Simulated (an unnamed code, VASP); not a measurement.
## One calculation of La, two programs

```
La
1.0
     3.59962    0.00000    0.00000
    -1.79981    3.11736    0.00000
     0.00000    0.00000   11.55244
La
4
Direct
  0.00000 0.00000 0.00000
  0.00000 0.00000 0.50000
  0.33333 0.66667 0.75000
  0.66667 0.33333 0.25000
```

Alike in both runs: task single point; functional LDA; k mesh 10 × 10 × 3; occupations methfessel-paxton of order 1, width 0.03 eV; no spin polarisation.

|  | VASP | unnamed code |
| --- | --- | --- |
| version | VASP 6.6.1 | unnamed code |
| potentials or method | VASP PAW LDA potentials, release 64 (La) | plane waves (420 eV) with PAW, scalar-relativistic |
| plane-wave cutoff (eV) | 520 | 420 |
| valence electrons in the cell | 44 | 44 |

```tsv
	VASP	unnamed code	unnamed code less VASP
pressure (GPa)	-0.2	-0.1	+0.10
```

The unnamed code warns that its potentials were made for another functional, while VASP's fit it. LDA's correlation is that of Perdew and Zunger in VASP and of Perdew and Wang (1992) in the unnamed code.

Spin-orbit coupling is off throughout.

Cost of the runs:

|  | VASP | unnamed code |
| --- | --- | --- |
| wall time | not given | 5.8 s |
| run on | 1 core | 2 threads |
| processor | Intel Xeon 8259CL | Arm Neoverse V1 |
| launch command | `mpirun -np 1 vasp_std > vasp.out` | `dft run input.yaml --threads 2 --pin off --max-ram 5120MiB --backend cpu --events-out ev --progress --plain --runs-dir out` |

Each time is that of a single run on a host shared with other jobs, which can slow it. A run may also have computed things that aren't shown. The unnamed code was a development build. These times show the scale of the cost.
